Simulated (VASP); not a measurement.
The system is SbSe5.

```xyz
6
Lattice="0.0000 4.3664 4.3664 4.3664 0.0000 4.3664 4.3664 4.3664 0.0000" Properties=species:S:1:pos:R:3 pbc="T T T"
Sb    0.0000    0.0000    0.0000
Se    5.4579    5.4579    3.2748
Se    5.4579    3.2748    5.4579
Se    3.2748    5.4579    5.4579
Se    3.2748    3.2748    3.2748
Se    6.5495    6.5495    6.5495
```

The cell was generated, and may not be a known phase.

| Quantity | Value |
| --- | --- |
| Program | VASP 6.6.1 |
| Task | relaxation of cell and atoms |
| Functional | PBE |
| Potentials or basis | VASP PAW PBE potentials, release 64 (Sb, Se) |
| Cutoff | 500 eV |
| k mesh | 3 × 3 × 3 |
| Occupations | gaussian, width 0.2 eV |
| Spin | no spin polarisation |

At the start: pressure -8.5 GPa; volume 27.75 Å³/atom.

Where does the relaxation end?

Over 8 steps the energy falls by 205.2 meV/atom and the volume is 21.93 Å³/atom (-21.0 %); space group F-43m (No. 216, to 0.1 Å) before and after.

The path:
| step | energy change (eV) | largest force (eV/Å) | pressure (GPa) | volume (Å³) |
| --- | --- | --- | --- | --- |
| 1 | 0.0000 | 0.1328 | -8.47 | 166.49 |
| 2 | -1.1792 | 0.3265 | -1.11 | 133.59 |
| 3 | -1.1882 | 0.3406 | 0.02 | 131.19 |
| 4 | -1.1876 | 0.3441 | 0.35 | 130.54 |
| 5 | -1.2080 | 0.2608 | 0.45 | 130.30 |
| 6 | -1.2263 | 0.0206 | 0.86 | 129.83 |
| 7 | -1.2288 | 0.0102 | -0.60 | 132.88 |
| 8 | -1.2311 | 0.0131 | -0.02 | 131.60 |

Final structure:
```yaml
crystal:
  lattice:
    - [0.00000, 4.03718, 4.03718]
    - [4.03718, 0.00000, 4.03718]
    - [4.03718, 4.03718, 0.00000]
  atoms:
    - { symbol: Sb, position: [0.00000, 0.00000, 0.00000] }
    - { symbol: Se, position: [0.37941, 0.37941, 0.86176] }
    - { symbol: Se, position: [0.37941, 0.86176, 0.37941] }
    - { symbol: Se, position: [0.86176, 0.37941, 0.37941] }
    - { symbol: Se, position: [0.37941, 0.37941, 0.37941] }
    - { symbol: Se, position: [0.75000, 0.75000, 0.75000] }
```

Caveat: the k points lie up to 0.45 Å⁻¹ apart in the final cell, too coarse for converged energies and pressures of a metal; the volume moved by over 15 % at a fixed basis, so the end points are rough; an odd number of electrons without spin polarisation forces a metal; a magnetic or distorted state may lie lower.

The PBE cell relaxation behind this (6 atoms in its input) took 5.2 min of wall time on one MPI rank of Intel Xeon (Emerald Rapids). Launch command: `mpirun -np 1 vasp_std > vasp.out`. The host was shared, so the time is rough.
